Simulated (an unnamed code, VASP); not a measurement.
**One calculation of MgSe, two programs**

INCAR

```
ALGO = Normal
EDIFF = 1E-6
ENCUT = 600
GGA = PE
GGA_COMPAT = False
ISIF = 2
ISMEAR = 0
LASPH = True
LCHARG = True
LELF = True
LREAL = False
LVHAR = True
LWAVE = False
NBANDS = 16
NELM = 120
PREC = Accurate
SIGMA = 0.05
```

KPOINTS

```
k-points
0
Gamma
  12 12 6
```

The input POSCAR:

```
MgSe
1.0
    4.2214672100      0.0000000000      0.0000000000
   -2.1107336100      3.6558978500      0.0000000000
    0.0000000000      0.0000000000      6.8167178300
Mg Se
2 2
Direct
    0.6666666700      0.3333333300      0.4983122400
    0.3333333300      0.6666666700      0.9983122400
    0.6666666700      0.3333333300      0.8766877600
    0.3333333300      0.6666666700      0.3766877600
```

Input for the unnamed code:

```yaml
crystal:
  lattice:
    - [4.22146721, 0.0, 0.0]
    - [-2.11073361, 3.65589785, 0.0]
    - [0.0, 0.0, 6.81671783]
  atoms:
    - { symbol: Mg, position: [0.66666667, 0.33333333, 0.49831224] }
    - { symbol: Mg, position: [0.33333333, 0.66666667, 0.99831224] }
    - { symbol: Se, position: [0.66666667, 0.33333333, 0.87668776] }
    - { symbol: Se, position: [0.33333333, 0.66666667, 0.37668776] }
basis:
  ecutwfc: 420
kpoints:
  mp_grid: { grid: [12, 12, 6] }
hamiltonian:
  xc: pbe
  pseudopotentials: { kind: paw }
scf:
  occupations: { method: gaussian, width: 0.05 }
output:
  forces: true
  eigenvalues: true
  eigenstates:
    nscf_kmesh: { grid: [30, 30, 16] }
    top_band: c6
    de_dk: true
    localisation: true
  stress: true
checkpoint:
  write: ck
  compress: false
  write_wavefunctions: false
  write_every: 100000
```

Alike in both runs: task single point; functional PBE; k mesh 12 × 12 × 6; occupations gaussian, width 0.05 eV; no spin polarisation.

|  | VASP | unnamed code |
| --- | --- | --- |
| version | VASP 6.6.1 | unnamed code |
| potentials or method | VASP PAW PBE potentials, release 64 (Mg, Se), cutoff 600 eV | scalar-relativistic, plane waves, PAW |
| valence electrons in the cell | 16 | 52 |

```tsv
	VASP	unnamed code	unnamed code less VASP
gap on the k mesh at the Fermi level (eV)	2.66	2.67	+0.007
pressure (GPa)	1.1	1.1	+0.04
rms of the force components (eV/Å)	0.006	0.006	+0.0004
```

Atom by atom the forces differ by 0.000 eV/Å (rms over components). VASP's potentials hold 16 valence electrons a cell and the unnamed code's 52, so a difference there can come from the potentials and not from the codes.

Cost of the runs:

|  | unnamed code | VASP |
| --- | --- | --- |
| wall time | 7.2 min | not given |
| run on | 1 thread | 1 core |
| processor | Arm Neoverse N1 | Intel Xeon 8259CL |
| launch command | `dft run input.yaml --threads 1 --pin off --max-ram 3072MiB --backend cpu --events-out ev --progress --plain --runs-dir out` | `mpirun -np 1 vasp_std > vasp.out` |

Each run was timed once on a host shared with other jobs, which can slow it. A time includes anything else that the run computed. The unnamed code was a development build. These times show the scale of the cost.
